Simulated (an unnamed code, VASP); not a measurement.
## Two plane-wave programs on GaN

```
Ga N
1.0
    -2.24894   -2.24894    0.00000
     2.24894   -2.24894    0.00000
     0.00000    0.00000    9.74575
Ga N
4 4
Cartesian
  0.0000 -2.2489 1.6867
  0.0000 0.0000 3.9356
  0.0000 -2.2489 6.1846
  0.0000 0.0000 8.4335
  -1.1245 -1.1245 2.8112
  1.1245 -1.1245 5.0601
  -1.1245 -1.1245 7.3090
  1.1245 -1.1245 0.5622
```

Alike in both runs: task single point; functional r2SCAN; k mesh 8 × 8 × 3; occupations gaussian, width 0.05 eV; no spin polarisation.

|  | VASP | unnamed code |
| --- | --- | --- |
| version | VASP 6.6.1 | unnamed code |
| potentials or method | VASP PAW PBE potentials, release 64 (Ga_d, N), cutoff 520 eV | scalar-relativistic, plane waves, PAW |
| valence electrons in the cell | 72 | 72 |

```csv
,VASP,unnamed code,unnamed code less VASP
gap on the k mesh at the Fermi level (eV),none,none,-
pressure (GPa),-5.5,-6.3,-0.84
"traceless stress, the component that is largest in VASP (GPa)",-10.03,-10.12,-0.090
rms of the force components (eV/Å),1.230,1.209,-0.0202
```

VASP's potentials were made for PBE, not for r2SCAN. Atom by atom the forces differ by 0.022 eV/Å (rms over components). A gap of «none» marks a metal or a gap that the smearing closes.

Time and hardware:

- unnamed code: 43 s of wall time on 2 threads of an Intel Xeon at 2.5 GHz (Skylake/Cascade Lake), started by `dft run input.yaml --threads 2 --pin off --max-ram 5120MiB --backend cpu --events-out ev --progress --plain --runs-dir out`.

Each time is that of a single run on a shared host, so it is rough. A run may also have computed things that aren't shown. The unnamed code was a development build. These times show the scale of the cost.
